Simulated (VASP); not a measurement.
Input of a VASP 6.6.1 run:

Contents of INCAR:

```
PREC = Accurate
ENCUT = 500
EDIFF = 1E-6
ISMEAR = 0
SIGMA = 0.01
LREAL = False
LASPH = True
NELM = 120
ALGO = Normal
ISIF = 2
LWAVE = False
LCHARG = True
GGA = PE
IVDW = 12
LELF = True
LVHAR = True
NBANDS = 32
GGA_COMPAT = False
```

The input KPOINTS:

```
Automatic mesh
0
Gamma
  3 3 3
```

POSCAR

```
Bi2Se3
1.0
    2.0715000006      1.1959810813      9.5453333302
   -2.0715000006      1.1959810813      9.5453333302
    0.0000000000     -2.3919621676      9.5453333296
Bi Se
2 3
Direct
    0.4004473041      0.4004473041      0.4004473041
    0.5995526959      0.5995526959      0.5995526959
    0.0000000000      0.0000000000      0.0000000000
    0.2117390579      0.2117390579      0.2117390579
    0.7882609421      0.7882609421      0.7882609421
```

Potentials or basis: VASP PAW PBE potentials, release 64 (Bi_d, Se).

Command:

```sh
$ cat potpaw_PBE.64/Bi_d/POTCAR potpaw_PBE.64/Se/POTCAR > POTCAR
$ mpirun -np 1 vasp_std > vasp.out
```

**Question.** Estimate the pressure.

**Answer.** 0.1 GPa.

**Question.** What does it give for the largest force?

**Answer.** 0.014 eV/Å.

**Question.** What does it give for the band gap on the k mesh?

**Answer.** 0.23 eV.

Forces on the atoms (eV/Å):
```
Bi   0.000  0.000 -0.010
Bi   0.000  0.000  0.010
Se   0.000  0.000  0.000
Se   0.000  0.000 -0.014
Se   0.000  0.000  0.014
```

Caveat: the k points lie up to 0.59 Å⁻¹ apart; three body term missing; spin-orbit coupling is left out, which moves the levels of the heavy elements. A k mesh can miss the band edges.

Time and hardware: the PBE+D3(BJ) single point behind this (5 atoms in its input) needed 2.8 min of wall time on one MPI rank of Intel Xeon (Emerald Rapids). The host was shared, so the time is rough.
